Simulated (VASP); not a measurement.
# BP in VASP: notebook

Runs on BP. Level: PBE+D3(BJ). Tasks: single point.

All numbers are computed with VASP 6.6.1; they aren't measurements. Logs are shortened: lines on timing, memory, paths and dates and some standing lists are left out, and cuts for length are marked.

**1. The cell of the first run**

The cell holds a slab with vacuum, 4 atoms: a = 3.206 Å, b = 3.206 Å, c = 17.500 Å, α = 90.00°, β = 90.00°, γ = 120.00°.

**2. Single point, PBE+D3(BJ) (layers slid over each other)**

Contents of INCAR:

```
PREC = Accurate ; ENCUT = 420
EDIFF = 1E-6 ; ISMEAR = 0
SIGMA = 0.05 ; LREAL = False
LASPH = True ; NELM = 120
ALGO = Normal ; ISIF = 2
LWAVE = False ; LCHARG = False
LDIPOL = True ; IDIPOL = 3
DIPOL = 0.5 0.5 0.377 ; GGA = PE
IVDW = 12 ; NBANDS = 16
GGA_COMPAT = False ; NELMDL = -8
```

Contents of KPOINTS:

```
Automatic mesh
0
Gamma
  9 9 1
```

Contents of POSCAR:

```
BP
1.0
    3.2059829824      0.0000000000      0.0000000000
   -1.6029914912      2.7764627069      0.0000000000
    0.0000000000      0.0000000000     17.5000000000
B P
2 2
Direct
    0.3333333333      0.6666666667      0.2571428571
    0.5555555556      0.4444444444      0.4960000000
    0.6666666667      0.3333333333      0.2571428571
    0.8888888889      0.1111111111      0.4960000000
```

Potentials or basis: VASP PAW PBE potentials, release 64 (B, P).

On the command line:

```console
cat potpaw_PBE.64/B/POTCAR potpaw_PBE.64/P/POTCAR > POTCAR
mpirun -np 1 vasp_std > vasp.out
```

OUTCAR:

```text
PREC = Accurate
   ENCUT = 420
   EDIFF = 1E-6
   ISMEAR = 0
   LREAL = False
   LASPH = True
   NELM = 120
   ISIF = 2
   GGA = PE
   IVDW = 12
   NELMDL = -8
 IVDW          = 12

 ion  position               nearest neighbor table
   1  0.333  0.667  0.257-   3 1.85   3 1.85   3 1.85
   2  0.556  0.444  0.496-   4 1.85   4 1.85   4 1.85
   3  0.667  0.333  0.257-   1 1.85   1 1.85   1 1.85
   4  0.889  0.111  0.496-   2 1.85   2 1.85   2 1.85

  LATTYP: Found a hexagonal cell.
 ALAT       =     3.2059829824
 C/A-ratio  =     5.4585442581

  Lattice vectors:

 A1 = (   3.2059829824,   0.0000000000,   0.0000000000)
 A2 = (  -1.6029914912,   2.7764627069,   0.0000000000)
 A3 = (   0.0000000000,   0.0000000000,  17.5000000000)

Analysis of symmetry for initial positions (statically):
=====================================================================
 Subroutine PRICEL returns:
 Original cell was already a primitive cell.

 Routine SETGRP: Setting up the symmetry group for a
 hexagonal supercell.

 Subroutine GETGRP returns: Found  2 space group operations
 (whereof  2 operations were pure point group operations)
 out of a pool of 24 trial point group operations.

The static configuration has the point symmetry C_1h.

Analysis of symmetry for dynamics (positions and initial velocities):
=====================================================================
 Subroutine PRICEL returns:
 Original cell was already a primitive cell.

 Routine SETGRP: Setting up the symmetry group for a
 hexagonal supercell.

 Subroutine GETGRP returns: Found  2 space group operations
 (whereof  2 operations were pure point group operations)
 out of a pool of 24 trial point group operations.

The dynamic configuration has the point symmetry C_1h.

 Subroutine INISYM returns: Found  2 space group operations
 (whereof  2 operations are pure point group operations),
 and found     1 'primitive' translations

----------------------------------------------------------------------------------------

                                     Primitive cell

  volume of cell :     155.7726

  direct lattice vectors                    reciprocal lattice vectors
     3.205982982  0.000000000  0.000000000     0.311916815  0.180085257  0.000000000
    -1.602991491  2.776462707  0.000000000     0.000000000  0.360170514  0.000000000
     0.000000000  0.000000000 17.500000000     0.000000000  0.000000000  0.057142857

  length of vectors
     3.205982982  3.205982982 17.500000000     0.360170514  0.360170514  0.057142857

  position of ions in fractional coordinates (direct lattice)
     0.333333333  0.666666667  0.257142857
     0.555555556  0.444444444  0.496000000
     0.666666667  0.333333333  0.257142857
     0.888888889  0.111111111  0.496000000

  ion indices of the primitive-cell ions
   primitive index   ion index
                 1           1
                 2           2
                 3           3
                 4           4

----------------------------------------------------------------------------------------

 KPOINTS: Automatic mesh

Automatic generation of k-mesh.
 Grid dimensions read from file:
 generate k-points for:    9    9    1

 Generating k-lattice:

  Cartesian coordinates                     Fractional coordinates (reciprocal lattice)
     0.034657424  0.020009473  0.000000000     0.111111111 -0.000000000  0.000000000
     0.000000000  0.040018946  0.000000000     0.000000000  0.111111111  0.000000000
     0.000000000  0.000000000  0.057142857     0.000000000  0.000000000  1.000000000

  Length of vectors
     0.040018946  0.040018946  0.057142857

  Shift w.r.t. Gamma in fractional coordinates (k-lattice)
     0.000000000  0.000000000  0.000000000

 Subroutine IBZKPT returns following result:
 ===========================================

 Found     25 irreducible k-points:

 Following reciprocal coordinates:
            Coordinates               Weight
  0.000000  0.000000  0.000000      1.000000
  0.111111 -0.000000  0.000000      4.000000
 -0.111111  0.111111  0.000000      2.000000
  0.222222 -0.000000  0.000000      4.000000
 -0.222222  0.222222  0.000000      2.000000
  0.333333 -0.000000  0.000000      4.000000
[... 16 lines left out ...]
 -0.222222 -0.444444  0.000000      4.000000
  0.444444  0.333333  0.000000      4.000000
   k-points           NKPTS =     25   k-points in BZ     NKDIM =     25   number of bands    NBANDS=     16
   number of dos      NEDOS =    301   number of ions     NIONS =      4
   total plane-waves  NPLWV =  69120
   dimension x,y,z NGX =    24 NGY =   24 NGZ =  120
   dimension x,y,z NGXF=    48 NGYF=   48 NGZF=  240
   ions per type =               2   2
   NGX,Y,Z   is equivalent  to a cutoff of  12.45, 12.45, 11.40 a.u.
   NGXF,Y,Z  is equivalent  to a cutoff of  24.89, 24.89, 22.80 a.u.
 SYSTEM =  unknown system
   PREC   = accura    normal or accurate (medium, high low for compatibility)
   ISTART =      0    job   : 0-new  1-cont  2-samecut
   ICHARG =      2    charge: 1-file 2-atom 10-const
   ISPIN  =      1    spin polarized calculation?
   LNONCOLLINEAR =      F non collinear calculations
   LSORBIT =      F    spin-orbit coupling
   LASPH  =      T    aspherical Exc in radial PAW
   ENCUT  =  420.0 eV  30.87 Ry    5.56 a.u.   5.36  5.36 29.24*2*pi/ulx,y,z
   NELM   =    120;   NELMIN=  2; NELMDL= -8     # of ELM steps
   EDIFF  = 0.1E-05   stopping-criterion for ELM
   LREAL  =      F    real-space projection
[... 7 lines left out ...]
   TEBEG  =    0.0;   TEEND  =   0.0 temperature during run
   PSTRESS=    0.0 pullay stress
   NELECT =      16.0000    total number of electrons
   NUPDOWN=      -1.0000    fix difference up-down
   EMIN   =  10.00;   EMAX   =-10.00  energy-range for DOS
   EFERMI =   0.00;   METHOD = LEGACY
   ISMEAR =     0;   SIGMA  =   0.05  broadening in eV -4-tet -1-fermi 0-gaus
   EFERMI_NEDOS =   21; number of points for ismear=-14 and -15
   IALGO  =     38    algorithm
   IMIX   =      4    mixing-type and parameters
     AMIX     =   0.40;   BMIX     =  1.00
     AMIX_MAG =   1.60;   BMIX_MAG =  1.00
  volume/ion in A,a.u.               =      38.94       262.80
  Fermi-wavevector in a.u.,A,eV,Ry     =   0.766686  1.448827  7.997615  0.587808
  Thomas-Fermi vector in A             =   1.867079
   LORBIT       =      0    0 simple, 1 ext, 2 COOP (PROOUT), +10 PAW based schemes
   GGA     = PE    functional components
   LHFCALC =     F    Hartree Fock is set to
   AEXX    =    0.0000 exact exchange contribution
   IVDW    =    12    specifies the selected vdW correction
   LEPSILON=     F    determine dielectric tensor
   LRPA    =     F    only Hartree local field effects (RPA)
 non-spin polarized calculation
 Gauss-broadening in eV      SIGMA  =   0.05
  energy-cutoff  :      420.00
  volume of cell :      155.77
 maximum number of plane-waves:      3119
 NGX is ok and might be reduce to    24
   NGX = 11   NGY = 11   NGZ = 59

 dipolmoment           0.000000      0.000000     -0.000003 electrons x Angstroem

 number of electron      16.0000000 magnetization

 dipolmoment           0.000000      0.000000      0.002847 electrons x Angstroem

 Free energy of the ion-electron system (eV)
  ---------------------------------------------------
  ext. energy  EPLUGINS =         0.00000000
  ---------------------------------------------------
  free energy    TOTEN  =       -24.33931484 eV

  energy without entropy =      -24.33931484  energy(sigma->0) =      -24.33931484

 E-fermi :  -1.1175     XC(G=0):  -4.4435

 val. band max:       -1.3571588756   @ k =   0.3333   0.3333   0.0000
 cond. band min:      -0.6373881045   @ k =   0.3333   0.3333   0.0000
 fundamental gap:      0.7197707711
 Fermi energy:        -1.1175052273

 k-point     1 :       0.0000    0.0000    0.0000
  band No.  band energies     occupation
      1     -15.1950      2.00000
      2     -15.1054      2.00000
      3      -5.9239      2.00000
      4      -5.2883      2.00000
      5      -3.1130      2.00000
      6      -3.1114      2.00000
[... 8 lines left out ...]
     15       3.7524      0.00000
     16       4.2111      0.00000

 k-point     2 :       0.1111   -0.0000    0.0000
  band No.  band energies     occupation
      1     -15.0064      2.00000
      2     -14.9175      2.00000
      3      -5.7172      2.00000
      4      -5.0873      2.00000
      5      -4.0200      2.00000
      6      -3.9604      2.00000
[... 8 lines left out ...]
     15       4.0464      0.00000
     16       5.0672      0.00000

 k-point     3 :      -0.1111    0.1111    0.0000
  band No.  band energies     occupation
      1     -15.0064      2.00000
      2     -14.9175      2.00000
      3      -5.7169      2.00000
      4      -5.0876      2.00000
      5      -4.0192      2.00000
      6      -3.9609      2.00000
[... 8 lines left out ...]
     15       4.0478      0.00000
     16       5.0522      0.00000

 k-point     4 :       0.2222   -0.0000    0.0000
  band No.  band energies     occupation
      1     -14.4507      2.00000
      2     -14.3637      2.00000
      3      -5.9215      2.00000
      4      -5.8565      2.00000
      5      -5.1051      2.00000
      6      -4.4941      2.00000
[... 8 lines left out ...]
     15       4.7674      0.00000
     16       5.8400      0.00000
[... 324 lines left out ...]
 k-point    22 :       0.3333    0.2222    0.0000
  band No.  band energies     occupation
      1     -12.1621      2.00000
      2     -12.0897      2.00000
      3      -9.2511      2.00000
      4      -9.1863      2.00000
      5      -7.0304      2.00000
      6      -6.9700      2.00000
[... 8 lines left out ...]
     15       6.1983      0.00000
     16       7.0422      0.00000

 k-point    23 :      -0.2222   -0.4444    0.0000
  band No.  band energies     occupation
      1     -12.1613      2.00000
      2     -12.0905      2.00000
      3      -9.2521      2.00000
      4      -9.1851      2.00000
      5      -7.0321      2.00000
      6      -6.9684      2.00000
[... 8 lines left out ...]
     15       6.2153      0.00000
     16       7.0291      0.00000

 k-point    24 :       0.4444    0.3333    0.0000
  band No.  band energies     occupation
      1     -12.1593      2.00000
      2     -12.0927      2.00000
      3      -9.2484      2.00000
      4      -9.1886      2.00000
      5      -7.0334      2.00000
      6      -6.9672      2.00000
[... 8 lines left out ...]
     15       6.2973      0.00000
     16       6.8722      0.00000

 [... further k-points ...]

------------------------ aborting loop because EDIFF is reached ----------------------------------------

 vacuum level on the upper side and lower side of the slab       (xc-potential included)        -0.082        -0.135

 Edisp (eV)   -0.64219

 E8    (eV) :    -0.2398

  FORCE on cell =-STRESS in cart. coord.  units (eV):
  Direction    XX          YY          ZZ          XY          YZ          ZX
  --------------------------------------------------------------------------------------
  -------------------------------------------------------------------------------------
  Total      -0.22504    -0.23775    -0.34647    -0.01101    -0.02724     0.04718
  in kB      -2.31459    -2.44531    -3.56352    -0.11321    -0.28018     0.48529
  external pressure =       -2.77 kB  Pullay stress =        0.00 kB

 VOLUME and BASIS-vectors are now :
 -----------------------------------------------------------------------------
  energy-cutoff  :      420.00
  volume of cell :      155.77
      direct lattice vectors                 reciprocal lattice vectors
     3.205982982  0.000000000  0.000000000     0.311916815  0.180085257  0.000000000
    -1.602991491  2.776462707  0.000000000     0.000000000  0.360170514  0.000000000
     0.000000000  0.000000000 17.500000000     0.000000000  0.000000000  0.057142857

 POSITION                                       TOTAL-FORCE (eV/Angst)
 -----------------------------------------------------------------------------------
     -0.00000      1.85098      4.50000         0.010189     -0.005883      0.015831
      1.06866      1.23398      8.68000        -0.010052      0.005803     -0.026030
      1.60299      0.92549      4.50000        -0.021477      0.012400      0.062775
      2.67165      0.30850      8.68000         0.021340     -0.012320     -0.052577
 -----------------------------------------------------------------------------------
    total drift:                                0.000004     -0.000002     -0.000158

  FREE ENERGIE OF THE ION-ELECTRON SYSTEM (eV)
  ---------------------------------------------------
  free  energy   TOTEN  =       -24.9815061025 eV

  energy  without entropy=      -24.9815061025  energy(sigma->0) =      -24.98150610

 vacuum level on the upper side and lower side of the slab         3.623         3.570
```

Wall time 75 s (1 thread of Intel Xeon (Emerald Rapids), shared host); peak memory 0.26 GiB.

What came out:

```
Free energy                : -24.9815 eV
Largest force              : 0.067 eV/Å
Band gap on the k mesh     : 0.72 eV
Dispersion energy per atom : -0.161 eV
```

Forces on the atoms (eV/Å):
```
B    0.010 -0.006  0.016
B   -0.010  0.006 -0.026
P   -0.021  0.012  0.063
P    0.021 -0.012 -0.053
```

Caveat: the cell differs from its parent crystal (layers slid over each other); semilocal functionals underestimate gaps, and a narrow one can read as zero.

**3. Single point, PBE+D3(BJ) (layers slid over each other)**

Contents of INCAR:

```
  ALGO = Normal
  DIPOL = 0.5 0.5 0.350
  EDIFF = 1E-6
  ENCUT = 420
  GGA = PE
  GGA_COMPAT = F
  IDIPOL = 3
  ISIF = 2
  ISMEAR = 0
  IVDW = 12
  LASPH = T
  LCHARG = F
  LDIPOL = T
  LREAL = F
  LWAVE = F
  NBANDS = 16
  NELM = 120
  NELMDL = -8
  PREC = Accurate
  SIGMA = 0.05
```

Contents of KPOINTS:

```
k-points
0
Gamma
  9 9 1
```

Contents of POSCAR:

```
BP
1.0
    3.2059829824      0.0000000000      0.0000000000
   -1.6029914912      2.7764627069      0.0000000000
    0.0000000000      0.0000000000     17.5000000000
B P
2 2
Direct
    0.3333333333      0.6666666667      0.2571428571
    0.7777777778      0.2222222222      0.4428571429
    0.6666666667      0.3333333333      0.2571428571
    1.1111111111     -0.1111111111      0.4428571429
```

Potentials or basis: VASP PAW PBE potentials, release 64 (B, P).

On the command line:

```console
cat potpaw_PBE.64/B/POTCAR potpaw_PBE.64/P/POTCAR > POTCAR
mpirun -np 1 vasp_std > vasp.out
```

Wall time 1.9 min (1 thread of Intel Xeon (Emerald Rapids), shared host); peak memory 0.26 GiB.

It converged, with:

* Free energy: -24.9803 eV
* Largest force: 0.219 eV/Å
* Band gap on the k mesh: 0.74 eV (least direct gap 0.84 eV)
* Dispersion energy per atom: -0.191 eV

Forces on the atoms (eV/Å):
```
B   -0.014  0.008 -0.138
B    0.021 -0.012  0.042
P    0.052 -0.030 -0.112
P   -0.059  0.034  0.208
```

Levels at points of the mesh, in eV from the valence-band top:
| k point | band 6 | band 7 | band 8 | band 9 | band 10 | band 11 |
| --- | --- | --- | --- | --- | --- | --- |
| (0.00, 0.00, 0.00) | -1.75 | -1.64 | -1.60 | 3.92 | 4.47 | 4.51 |

Caveat: the cell differs from its parent crystal (layers slid over each other); semilocal functionals underestimate gaps, and a narrow one can read as zero.

**4. Single point, PBE+D3(BJ) (layers slid over each other)**

Contents of INCAR:

```
ALGO = Normal
DIPOL = 0.5 0.5 0.342
EDIFF = 1E-6
ENCUT = 420
GGA = PE
GGA_COMPAT = False
IDIPOL = 3
ISIF = 2
ISMEAR = 0
IVDW = 12
LASPH = True
LCHARG = False
LDIPOL = True
LREAL = False
LWAVE = False
NBANDS = 16
NELM = 120
NELMDL = -8
PREC = Accurate
SIGMA = 0.05
```

KPOINTS is that of step 3.

Contents of POSCAR:

```
BP
1.0
    3.2059828625      0.0000000000      0.0000000000
   -1.6029914312      2.7764626030      0.0000000000
    0.0000000000      0.0000000000     17.5000000000
B P
2 2
Direct
    0.3333333333      0.6666666667      0.2571428571
    0.7777777778      0.2222222222      0.4274285714
    0.6666666667      0.3333333333      0.2571428571
    1.1111111111     -0.1111111111      0.4274285714
```

On the command line:

```console
cat potpaw_PBE.64/B/POTCAR potpaw_PBE.64/P/POTCAR > POTCAR
mpirun -np 1 vasp_std > vasp.out
```

Wall time 56 s (1 thread of Intel Xeon 8481C, shared host); peak memory 0.26 GiB.

Results (log left out):

```yaml
Free_energy: -24.8659 eV
Largest_force: 0.549 eV/Å
Band_gap_on_the_k_mesh: 0.47 eV (least direct gap 0.82 eV)
Dispersion_energy_per_atom: -0.202 eV
```

Forces on the atoms (eV/Å):
```
B   -0.006  0.004 -0.317
B    0.068 -0.040  0.111
P    0.089 -0.051 -0.316
P   -0.151  0.087  0.521
```

Levels at points of the mesh, in eV from the valence-band top:
```
           k point  band 4  band 5  band 6  band 7  band 8  band 9  band 10  band 11  band 12  band 13
(0.00, 0.00, 0.00)   -3.02   -2.14   -2.06   -1.91   -1.83    3.78     4.07     4.12     4.26     4.53
```

Caveat: the cell differs from its parent crystal (layers slid over each other); semilocal functionals underestimate gaps, and a narrow one can read as zero.

[end of part 1 of 2]
